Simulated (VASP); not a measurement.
# C in VASP: notebook, part 2 of 2

VASP 6.6.1.

### 3 Single point, PBEsol+D3(BJ) (atoms displaced along several vibrational modes)

The input, INCAR:

```
PREC = Accurate
ENCUT = 600
EDIFF = 1E-6
ISMEAR = 0
SIGMA = 0.15
LREAL = False
LASPH = True
NELM = 120
ALGO = Normal
ISIF = 2
LWAVE = False
LCHARG = False
GGA = PS
IVDW = 12
NBANDS = 16
GGA_COMPAT = False
```

The input, KPOINTS:

```
regular mesh
0
Gamma
  18 12 10
```

The input, POSCAR:

```
C
1.0
   -2.4576582504      0.0000000000      0.0000000000
    0.0000000000      0.0000000000     -3.5294825081
    0.0000000000     -4.2567889574      0.0000000000
C
4
Direct
    0.5000000000      0.0000000000      0.1878093639
    0.0000000000      0.0000000000      0.6596191010
    0.0000000000      0.0000000000      0.3121906361
    0.5000000000      0.0000000000      0.8403808990
```

Potentials or basis: VASP PAW PBE potentials, release 64 (C).

On the command line:

```sh
$ cat potpaw_PBE.64/C/POTCAR > POTCAR
$ mpirun -np 1 vasp_std > vasp.out
```

OUTCAR:

```text
PREC = Accurate
   ENCUT = 600
   EDIFF = 1E-6
   ISMEAR = 0
   LREAL = False
   LASPH = True
   NELM = 120
   ISIF = 2
   GGA = PS
   IVDW = 12
 IVDW          = 12

 ion  position               nearest neighbor table
   1  0.500  0.000  0.188-   3 1.34   3 1.34   4 1.48
   2  0.000  0.000  0.660-   4 1.45   4 1.45   3 1.48
   3  0.000  0.000  0.312-   1 1.34   1 1.34   2 1.48
   4  0.500  0.000  0.840-   2 1.45   2 1.45   1 1.48

  LATTYP: Found a simple orthorhombic cell.
 ALAT       =     2.4576582504
 B/A-ratio  =     1.4361160701
 C/A-ratio  =     1.7320508076

  Lattice vectors:

 A1 = (  -2.4576582504,   0.0000000000,   0.0000000000)
 A2 = (   0.0000000000,   0.0000000000,  -3.5294825081)
 A3 = (   0.0000000000,  -4.2567889574,   0.0000000000)

Analysis of symmetry for initial positions (statically):
=====================================================================
 Subroutine PRICEL returns:
 Original cell was already a primitive cell.

 Routine SETGRP: Setting up the symmetry group for a
 simple orthorhombic supercell.

 Subroutine GETGRP returns: Found  8 space group operations
 (whereof  4 operations were pure point group operations)
[... 175 lines left out ...]
 fundamental gap:      0.0587815693
 Fermi energy:         4.2464444499

 k-point     1 :       0.0000    0.0000    0.0000
  band No.  band energies     occupation
      1     -15.4918      2.00000
      2     -10.1528      2.00000
      3      -8.7091      2.00000
      4      -3.2693      2.00000
      5      -2.7532      2.00000
      6       0.9769      2.00000
[... 433 lines left out ...]
      3      -8.2297      2.00000
      4      -4.8532      2.00000
      5      -2.5886      2.00000
      6      -0.7255      2.00000
[... 8 lines left out ...]
     15      15.8155      0.00000
     16      16.2610      0.00000

 [... further k-points ...]

------------------------ aborting loop because EDIFF is reached ----------------------------------------

 Edisp (eV)   -0.41271

 E8    (eV) :    -0.2005

  FORCE on cell =-STRESS in cart. coord.  units (eV):
  Direction    XX          YY          ZZ          XY          YZ          ZX
  --------------------------------------------------------------------------------------
  -------------------------------------------------------------------------------------
  Total       3.96441    -1.10066    -0.06306     0.00000     0.00000     0.00000
  in kB     172.01836   -47.75842    -2.73600     0.00000     0.00000     0.00000
  external pressure =       40.51 kB  Pullay stress =        0.00 kB

 VOLUME and BASIS-vectors are now :
 -----------------------------------------------------------------------------
  energy-cutoff  :      600.00
  volume of cell :       36.92
      direct lattice vectors                 reciprocal lattice vectors
    -2.457658250  0.000000000  0.000000000    -0.406891397  0.000000000  0.000000000
     0.000000000  0.000000000 -3.529482508     0.000000000  0.000000000 -0.283327654
     0.000000000 -4.256788957  0.000000000     0.000000000 -0.234918858  0.000000000

 POSITION                                       TOTAL-FORCE (eV/Angst)
 -----------------------------------------------------------------------------------
     -1.22883     -0.79946      0.00000         0.000000      7.828838      0.000000
      0.00000     -2.80786      0.00000         0.000000     -1.705813      0.000000
      0.00000     -1.32893      0.00000         0.000000     -7.828838      0.000000
     -1.22883     -3.57732      0.00000         0.000000      1.705813      0.000000
 -----------------------------------------------------------------------------------
    total drift:                               -0.000000      0.000000      0.000000

  FREE ENERGIE OF THE ION-ELECTRON SYSTEM (eV)
  ---------------------------------------------------
  free  energy   TOTEN  =       -38.2102365194 eV

  energy  without entropy=      -38.2093334337  energy(sigma->0) =      -38.20978498
```

Wall time 5.2 min (1 thread of AMD EPYC 9755, shared host); peak memory 0.3 GiB.

What came out:

```yaml
Free_energy: -38.2102 eV
Pressure: 4.1 GPa
Largest_force: 7.829 eV/Å
Band_gap_on_the_k_mesh: zero (bands 8 and 9 overlap by 0.32 eV)
Dispersion_energy_per_atom: -0.103 eV
```

Forces in eV/Å, atoms in the order of the input:
```
C    0.000  7.829  0.000
C    0.000 -1.706  0.000
C    0.000 -7.829  0.000
C    0.000  1.706  0.000
```

Levels at points of the mesh, in eV from the Fermi level:
| k point | band 4 | band 5 | band 6 | band 7 | band 8 | band 9 | band 10 | band 11 | band 12 | band 13 |
| --- | --- | --- | --- | --- | --- | --- | --- | --- | --- | --- |
| (0.00, 0.00, 0.00) | -7.52 | -7.00 | -3.27 | -2.17 | -1.91 | 3.08 | 3.65 | 6.36 | 7.97 | 9.25 |
| (0.50, 0.00, 0.00) | -10.75 | -8.58 | -8.58 | -2.02 | -2.02 | 2.95 | 2.95 | 9.08 | 9.08 | 11.24 |
| (0.00, 0.50, 0.00) | -8.52 | -7.49 | -3.24 | -3.24 | -1.88 | 1.54 | 6.53 | 8.16 | 9.17 | 9.33 |
| (0.50, 0.50, 0.00) | -10.64 | -8.49 | -8.49 | -3.27 | -3.27 | 2.08 | 2.08 | 10.43 | 10.43 | 11.88 |
| (0.00, 0.00, 0.50) | -7.11 | -6.23 | -5.85 | -4.72 | -4.16 | 5.37 | 5.56 | 7.11 | 7.21 | 8.32 |
| (0.50, 0.00, 0.50) | -13.16 | -6.09 | -6.09 | -1.66 | -1.66 | 2.05 | 2.05 | 6.93 | 6.93 | 10.68 |
| (0.00, 0.50, 0.50) | -7.20 | -7.09 | -6.25 | -6.15 | -4.13 | 6.36 | 7.16 | 8.00 | 8.49 | 10.55 |
| (0.50, 0.50, 0.50) | -13.02 | -6.05 | -6.05 | -2.77 | -2.77 | 0.68 | 0.68 | 7.21 | 7.21 | 13.04 |

Caveat: the cell differs from its parent crystal (atoms displaced along several vibrational modes); the stress differs along the axes, from -5 to 17 GPa; the PAW data sets were made with another functional, which shifts forces and pressure a little.

The gap in the log of VASP goes by the Fermi energy; the results here count the filled bands.